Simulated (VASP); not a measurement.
# As (Fd-3m) in VASP: a series of runs

As is run at these levels: LDA; tasks: single point, relaxation of cell and atoms.

Program: VASP 6.6.1. These are calculated values, not measurements. Logs are shortened: lines on timing, memory, paths and dates and some standing lists are left out, and cuts for length are marked.

## Step 1: The cell of the first run

It takes space group Fd-3m (No. 227, cubic). Conventional cell: a = 5.363 Å, b = 5.363 Å, c = 5.363 Å, α = 90.00°, β = 90.00°, γ = 90.00°. Within 3.1 Å of As (site symmetry -43m) lie 4 As at 2.32 Å.

This isn't the form of As at room conditions, which is rhombohedral.

## Step 2: Single point, LDA

INCAR

```
SYSTEM = As
ALGO     = Normal         ! electronic algorithm
EDIFF    = 1E-6           ! SCF threshold, eV
ENCUT    = 500            ! plane-wave cutoff, eV
GGA_COMPAT= .False.      
ISIF     = 2              ! what is computed and relaxed
ISMEAR   = -1             ! smearing method
LASPH    = .True.         ! aspherical terms in the spheres
LCHARG   = .False.        ! write CHGCAR
LREAL    = .False.        ! projectors in reciprocal space
LWAVE    = .False.        ! write WAVECAR
NBANDS   = 12             ! bands
NELM     = 120            ! most SCF steps
PREC     = Accurate       ! precision mode
SIGMA    = 0.1            ! smearing width, eV
```

KPOINTS

```
k-points
0
Gamma
  12 12 12
  0 0 0
```

POSCAR

```
As
1.0
    0.0000000000      2.6816638947      2.6816638947
    2.6816638947      0.0000000000      2.6816638947
    2.6816638947      2.6816638947      0.0000000000
As
2
Direct
   -0.1250000000     -0.1250000000     -0.1250000000
    0.1250000000      0.1250000000      0.1250000000
```

Potentials or basis: VASP PAW LDA potentials, release 64 (As).

Launch:

```console
$ cat potpaw_LDA.64/As/POTCAR > POTCAR
$ mpirun -np 1 vasp_std > vasp.out
```

OUTCAR:

```text
SYSTEM = As
   EDIFF = 1E-6
   ENCUT = 500
   ISIF = 2
   ISMEAR = -1
   LASPH = .True.
   LREAL = .False.
   NELM = 120
   PREC = Accurate

 ion  position               nearest neighbor table
   1  0.875  0.875  0.875-   2 2.32   2 2.32   2 2.32   2 2.32
   2  0.125  0.125  0.125-   1 2.32   1 2.32   1 2.32   1 2.32

  LATTYP: Found a face centered cubic cell.
 ALAT       =     5.3633277894

  Lattice vectors:

 A1 = (   0.0000000000,   2.6816638947,   2.6816638947)
 A2 = (   2.6816638947,   0.0000000000,   2.6816638947)
 A3 = (   2.6816638947,   2.6816638947,   0.0000000000)

Analysis of symmetry for initial positions (statically):
=====================================================================
 Subroutine PRICEL returns:
 Original cell was already a primitive cell.

 Routine SETGRP: Setting up the symmetry group for a
 face centered cubic supercell.

 Subroutine GETGRP returns: Found 48 space group operations
 (whereof 12 operations were pure point group operations)
 out of a pool of 48 trial point group operations.

The static configuration has the point symmetry D_3d.
 The point group associated with its full space group is O_h .

Analysis of symmetry for dynamics (positions and initial velocities):
=====================================================================
 Subroutine PRICEL returns:
 Original cell was already a primitive cell.

 Routine SETGRP: Setting up the symmetry group for a
 face centered cubic supercell.

 Subroutine GETGRP returns: Found 48 space group operations
 (whereof 12 operations were pure point group operations)
 out of a pool of 48 trial point group operations.

The dynamic configuration has the point symmetry D_3d.
 The point group associated with its full space group is O_h .

 Subroutine INISYM returns: Found 48 space group operations
 (whereof 12 operations are pure point group operations),
 and found     1 'primitive' translations

----------------------------------------------------------------------------------------

                                     Primitive cell

  volume of cell :      38.5694

  direct lattice vectors                    reciprocal lattice vectors
     0.000000000  2.681663895  2.681663895    -0.186451405  0.186451405  0.186451405
     2.681663895  0.000000000  2.681663895     0.186451405 -0.186451405  0.186451405
     2.681663895  2.681663895  0.000000000     0.186451405  0.186451405 -0.186451405

  length of vectors
     3.792445450  3.792445450  3.792445450     0.322943306  0.322943306  0.322943306

  position of ions in fractional coordinates (direct lattice)
     0.875000000  0.875000000  0.875000000
     0.125000000  0.125000000  0.125000000

  ion indices of the primitive-cell ions
   primitive index   ion index
                 1           1
                 2           2

----------------------------------------------------------------------------------------

 KPOINTS: k-points

Automatic generation of k-mesh.
 Grid dimensions read from file:
 generate k-points for:   12   12   12

 Generating k-lattice:

  Cartesian coordinates                     Fractional coordinates (reciprocal lattice)
    -0.015537617  0.015537617  0.015537617     0.083333333  0.000000000  0.000000000
     0.015537617 -0.015537617  0.015537617     0.000000000  0.083333333  0.000000000
     0.015537617  0.015537617 -0.015537617     0.000000000  0.000000000  0.083333333

  Length of vectors
     0.026911942  0.026911942  0.026911942

  Shift w.r.t. Gamma in fractional coordinates (k-lattice)
     0.000000000  0.000000000  0.000000000

 Subroutine IBZKPT returns following result:
 ===========================================

 Found     72 irreducible k-points:

 Following reciprocal coordinates:
            Coordinates               Weight
  0.000000  0.000000  0.000000      1.000000
  0.083333  0.000000  0.000000      8.000000
  0.166667  0.000000  0.000000      8.000000
  0.250000  0.000000  0.000000      8.000000
  0.333333  0.000000  0.000000      8.000000
  0.416667  0.000000  0.000000      8.000000
[... 16 lines left out ...]
  0.500000  0.166667  0.000000     24.000000
 -0.416667  0.166667  0.000000     24.000000
 [... further k-points ...]
   k-points           NKPTS =     72   k-points in BZ     NKDIM =     72   number of bands    NBANDS=     12
   number of dos      NEDOS =    301   number of ions     NIONS =      2
   total plane-waves  NPLWV =  21952
   dimension x,y,z NGX =    28 NGY =   28 NGZ =   28
   dimension x,y,z NGXF=    56 NGYF=   56 NGZF=   56
   ions per type =               2
   NGX,Y,Z   is equivalent  to a cutoff of  12.27, 12.27, 12.27 a.u.
   NGXF,Y,Z  is equivalent  to a cutoff of  24.55, 24.55, 24.55 a.u.
 SYSTEM =  As
   PREC   = accura    normal or accurate (medium, high low for compatibility)
   ISTART =      0    job   : 0-new  1-cont  2-samecut
   ICHARG =      2    charge: 1-file 2-atom 10-const
   ISPIN  =      1    spin polarized calculation?
   LNONCOLLINEAR =      F non collinear calculations
   LSORBIT =      F    spin-orbit coupling
   LASPH  =      T    aspherical Exc in radial PAW
   ENCUT  =  500.0 eV  36.75 Ry    6.06 a.u.   6.91  6.91  6.91*2*pi/ulx,y,z
   NELM   =    120;   NELMIN=  2; NELMDL= -5     # of ELM steps
   EDIFF  = 0.1E-05   stopping-criterion for ELM
   LREAL  =      F    real-space projection
   EDIFFG = 0.1E-04   stopping-criterion for IOM
   NSW    =      0    number of steps for IOM
   IBRION =     -1    ionic relax: 0-MD 1-quasi-New 2-CG
   NFREE  =      0    steps in history (QN), initial steepest desc. (CG)
   ISIF   =      2    stress and relaxation
   ISYM   =      2    0-nonsym 1-usesym 2-fastsym
   POTIM  = 0.5000    time-step for ionic-motion
   TEBEG  =    0.0;   TEEND  =   0.0 temperature during run
   PSTRESS=    0.0 pullay stress
   NELECT =      10.0000    total number of electrons
   NUPDOWN=      -1.0000    fix difference up-down
   EMIN   =  10.00;   EMAX   =-10.00  energy-range for DOS
   EFERMI =   0.00;   METHOD = LEGACY
   ISMEAR =    -1;   SIGMA  =   0.10  broadening in eV -4-tet -1-fermi 0-gaus
   EFERMI_NEDOS =   21; number of points for ismear=-14 and -15
   IALGO  =     38    algorithm
   IMIX   =      4    mixing-type and parameters
     AMIX     =   0.40;   BMIX     =  1.00
     AMIX_MAG =   1.60;   BMIX_MAG =  1.00
  volume/ion in A,a.u.               =      19.28       130.14
  Fermi-wavevector in a.u.,A,eV,Ry     =   1.043904  1.972692 14.826747  1.089735
  Thomas-Fermi vector in A             =   2.178633
   LORBIT       =      0    0 simple, 1 ext, 2 COOP (PROOUT), +10 PAW based schemes
   GGA     = CA    functional components
   LHFCALC =     F    Hartree Fock is set to
   AEXX    =    0.0000 exact exchange contribution
   IVDW    =     0    specifies the selected vdW correction
   LEPSILON=     F    determine dielectric tensor
   LRPA    =     F    only Hartree local field effects (RPA)
 non-spin polarized calculation
  energy-cutoff  :      500.00
  volume of cell :       38.57
 maximum number of plane-waves:      1002
   NGX = 13   NGY = 13   NGZ = 13

 number of electron      10.0000000 magnetization

 number of electron       9.9999997 magnetization

 Free energy of the ion-electron system (eV)
  ---------------------------------------------------
  ext. energy  EPLUGINS =         0.00000000
  ---------------------------------------------------
  free energy    TOTEN  =        -8.87496815 eV

  energy without entropy =       -8.85354189  energy(sigma->0) =       -8.86425502

 E-fermi :   7.0450     XC(G=0): -10.4780

 val. band max:        7.0175475762   @ k =   0.2500   0.1667   0.0000
 cond. band min:       7.1047312667   @ k =   0.3333   0.2500   0.0000
 fundamental gap:      0.0871836904
 Fermi energy:         7.0450348302

 k-point     1 :       0.0000    0.0000    0.0000
  band No.  band energies     occupation
      1     -10.1070      2.00000
      2       3.4282      2.00000
      3       3.8881      2.00000
      4       3.8881      2.00000
      5       3.8881      2.00000
      6       7.1119      0.67772
      7       7.1119      0.67772
      8       7.1119      0.67772
      9      11.9733      0.00000
     10      14.9725      0.00000
     11      14.9725      0.00000
     12      16.9771      0.00000

 k-point     2 :       0.0833    0.0000    0.0000
  band No.  band energies     occupation
      1     -10.0166      2.00000
      2       2.0084      2.00000
      3       3.7323      2.00000
      4       3.7323      2.00000
      5       4.8025      2.00000
      6       7.3298      0.10960
      7       7.3298      0.10960
      8       7.4402      0.03770
      9      12.4201      0.00000
     10      14.4965      0.00000
     11      14.4965      0.00000
     12      16.5696      0.00000

 k-point     3 :       0.1667    0.0000    0.0000
  band No.  band energies     occupation
      1      -9.7491      2.00000
      2       0.3015      2.00000
      3       3.3856      2.00000
      4       3.3856      2.00000
      5       4.9915      2.00000
      6       7.8145      0.00091
      7       7.8145      0.00091
      8       8.5908      0.00000
      9      13.4020      0.00000
     10      13.9488      0.00000
     11      13.9488      0.00000
     12      16.0851      0.00000
[... 286 lines left out ...]
 k-point    23 :       0.5000    0.1667    0.0000
  band No.  band energies     occupation
      1      -7.7379      2.00000
      2      -4.2186      2.00000
      3       0.7575      2.00000
      4       1.9263      2.00000
      5       5.9616      1.99996
      6       8.4790      0.00000
      7       9.7980      0.00000
      8      11.4612      0.00000
      9      14.7837      0.00000
     10      16.6409      0.00000
     11      16.8486      0.00000
     12      17.2116      0.00000

 k-point    24 :      -0.4167    0.1667    0.0000
  band No.  band energies     occupation
      1      -7.6482      2.00000
      2      -4.3527      2.00000
      3       0.5639      2.00000
      4       2.1040      2.00000
      5       5.9493      1.99997
      6       8.6566      0.00000
      7       9.5366      0.00000
      8      12.5702      0.00000
      9      13.9389      0.00000
     10      15.1983      0.00000
     11      16.2717      0.00000
     12      18.7066      0.00000

 [... further k-points ...]

------------------------ aborting loop because EDIFF is reached ----------------------------------------

  FORCE on cell =-STRESS in cart. coord.  units (eV):
  Direction    XX          YY          ZZ          XY          YZ          ZX
  --------------------------------------------------------------------------------------
  -------------------------------------------------------------------------------------
  Total        7.7246367      7.7246367      7.7246367      0.0000000      0.0000000      0.0000000
  in kB      320.8821922    320.8821922    320.8821922      0.0000000      0.0000000      0.0000000
  external PRESSURE =     320.8821922 kB  Pullay stress =       0.0000000 kB

 VOLUME and BASIS-vectors are now :
 -----------------------------------------------------------------------------
  energy-cutoff  :      500.00
  volume of cell :       38.57
      direct lattice vectors                 reciprocal lattice vectors
     0.000000000  2.681663895  2.681663895    -0.186451405  0.186451405  0.186451405
     2.681663895  0.000000000  2.681663895     0.186451405 -0.186451405  0.186451405
     2.681663895  2.681663895  0.000000000     0.186451405  0.186451405 -0.186451405

 POSITION                                       TOTAL-FORCE (eV/Angst)
 -----------------------------------------------------------------------------------
      4.69291      4.69291      4.69291         0.000000      0.000000     -0.000000
      0.67042      0.67042      0.67042        -0.000000     -0.000000      0.000000
 -----------------------------------------------------------------------------------
    total drift:                                0.000000     -0.000000     -0.000000

  FREE ENERGIE OF THE ION-ELECTRON SYSTEM (eV)
  ---------------------------------------------------
  free  energy   TOTEN  =        -8.8749681539 eV

  energy  without entropy=       -8.8535418906  energy(sigma->0) =       -8.86425502
```

Wall time 23 s (1 thread of Intel Xeon (Emerald Rapids), shared host); peak memory 0.15 GiB.

Results:

- Free energy: -8.8750 eV
- Pressure: 32.1 GPa
- Band gap on the k mesh: zero (bands 5 and 6 overlap by 3.50 eV)

Levels at points of the mesh, in eV from the Fermi level:
```
           k point  band 1  band 2  band 3  band 4  band 5  band 6  band 7  band 8  band 9  band 10
(0.00, 0.00, 0.00)  -17.15   -3.62   -3.16   -3.16   -3.16    0.07    0.07    0.07    4.93     7.93
(0.50, 0.00, 0.00)  -14.99  -11.37   -4.57   -4.57   -2.80    1.51    1.51    5.76    8.91     9.05
(0.50, 0.50, 0.00)  -13.02  -13.02   -6.24   -6.24   -1.66   -1.66    7.26    7.26    9.78     9.78
```

Caveat: the cell stands under pressure.

[end of part 1 of 3]

The gap in the log of VASP goes by the Fermi energy; the results here count the filled bands.